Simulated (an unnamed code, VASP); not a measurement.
# One calculation of Ti, two programs

```
Ti
1.0
     2.93509    0.00000    0.00000
    -1.46754    2.54186    0.00000
     0.00000    0.00000    5.00950
Ti
2
Direct
  0.33333 0.66667 0.25000
  0.66667 0.33333 0.75000
```

Alike in both runs: task single point; functional r2SCAN; k mesh 18 × 18 × 10; no spin polarisation.

|  | VASP | unnamed code |
| --- | --- | --- |
| version | VASP 6.6.1 | unnamed code |
| potentials or method | VASP PAW PBE potentials, release 64 (Ti_sv) | scalar-relativistic, plane waves, PAW |
| plane-wave cutoff (eV) | 520 | 520 |
| occupations | methfessel-paxton of order 1, width 0.05 eV | cold, width 0.05 eV |
| valence electrons in the cell | 24 | 24 |

The unnamed code gave:

| Property | Result |
| --- | --- |
| gap on the k mesh at the Fermi level (eV) | none |
| pressure (GPa) | -7.8 |
| traceless stress, the component that is largest in VASP (GPa) | -5.91 |

Q: Which values does VASP return?

A: gap on the k mesh at the Fermi level (eV): none; pressure (GPa): -7.5; traceless stress, the component that is largest in VASP (GPa): -5.90.

VASP's potentials were made for PBE, not for r2SCAN. A gap of «none» marks a metal or a gap that the smearing closes.

Time and hardware:

|  | VASP | unnamed code |
| --- | --- | --- |
| wall time | not given | 12 s |
| run on | 1 core | 1 thread |
| processor | Intel Xeon Platinum 8259CL (Skylake/Cascade Lake) | Arm Neoverse V2 |
| launch command | `mpirun -np 1 vasp_std > vasp.out` | `dft run input.yaml --threads 1 --pin off --max-ram 2048MiB --backend cpu --events-out ev --progress --plain --runs-dir out` |

Each run was timed once on a shared host, so it is rough. A time includes anything else that the run computed. The unnamed code was a development build.
